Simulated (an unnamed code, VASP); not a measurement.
Two plane-wave programs on PbS

File POSCAR:

```
PbS
1.0
    0.0000000000      2.9705683225      2.9705683225
    2.9705683225      0.0000000000      2.9705683225
    2.9705683225      2.9705683225      0.0000000000
Pb S
1 1
Direct
    0.0000000000      0.0000000000      0.0000000000
    0.5000000000      0.5000000000      0.5000000000
```

INCAR.step1

```
  PREC = Accurate
  ENCUT = 520
  EDIFF = 1E-5
  ISMEAR = 0
  SIGMA = 0.01
  LREAL = F
  LASPH = T
  NELM = 60
  ALGO = Normal
  ISIF = 2
  LWAVE = T
  LCHARG = F
  GGA = PE
  NBANDS = 17
```

INCAR.step2

```
  PREC = Accurate
  ENCUT = 520
  EDIFF = 1E-6
  ISMEAR = 0
  SIGMA = 0.01
  LREAL = F
  LASPH = T
  NELM = 60
  ALGO = Normal
  ISIF = 2
  LWAVE = F
  LCHARG = F
  GGA = PE
  LHFCALC = T
  AEXX = 0.2
  HFSCREEN = 0.2078
  PRECFOCK = Normal
  ISTART = 1
  NBANDS = 17
```

KPOINTS

```
Automatic mesh
0
Gamma
  4 4 4
```

Input for the unnamed code:

```yaml
crystal:
  lattice:
    - [0.0, 2.9705683225, 2.9705683225]
    - [2.9705683225, 0.0, 2.9705683225]
    - [2.9705683225, 2.9705683225, 0.0]
  atoms:
    - { symbol: Pb, position: [0.0, 0.0, 0.0] }
    - { symbol: S, position: [0.5, 0.5, 0.5] }
kpoints:
  mp_grid: { grid: [4, 4, 4] }
hamiltonian:
  xc:
    exchange: pbe
    correlation: pbe
    exx: { coeff: 0.2, omega: 0.2078 }
scf:
  occupations: { method: fixed }
  n_extra_bands: 4
output:
  forces: true
  stress: true
  eigenvalues: true
```

Alike in both runs: task single point; functional PBE-based screened hybrid with a share of 0.2 of exact exchange and HFSCREEN = 0.2078; k mesh 4 × 4 × 4; no spin polarisation.

```csv
,VASP,unnamed code
version,VASP 6.6.1,unnamed code
potentials or method,"VASP PAW PBE potentials, release 64 (Pb_d, S)",plane waves
plane-wave cutoff (eV),520,420
occupations,"gaussian, width 0.01 eV",fixed
valence electrons in the cell,20,20
```

```csv
,VASP,unnamed code,unnamed code less VASP
gap on the k mesh at the Fermi level (eV),0.73,0.72,-0.007
pressure (GPa),1.0,1.1,+0.12
```

VASP's potentials were made for PBE, not for PBE-based screened hybrid. The unnamed code's warnings: stress exchange threshold loose, stress scf threshold loose.

The k mesh is coarse, so the values compare programs but aren't converged. Spin-orbit coupling is off throughout.

How long it took:

- unnamed code: 5.3 s of wall time on 4 threads of an Arm Neoverse V2, started by `dft run input.yaml --threads 4 --pin off --max-ram 3686MiB --backend cpu --events-out ev --progress --plain --runs-dir out`.

Each time is that of a single run on a host shared with other jobs, which can slow it. A run may also have computed things that aren't shown. The unnamed code was a development build.
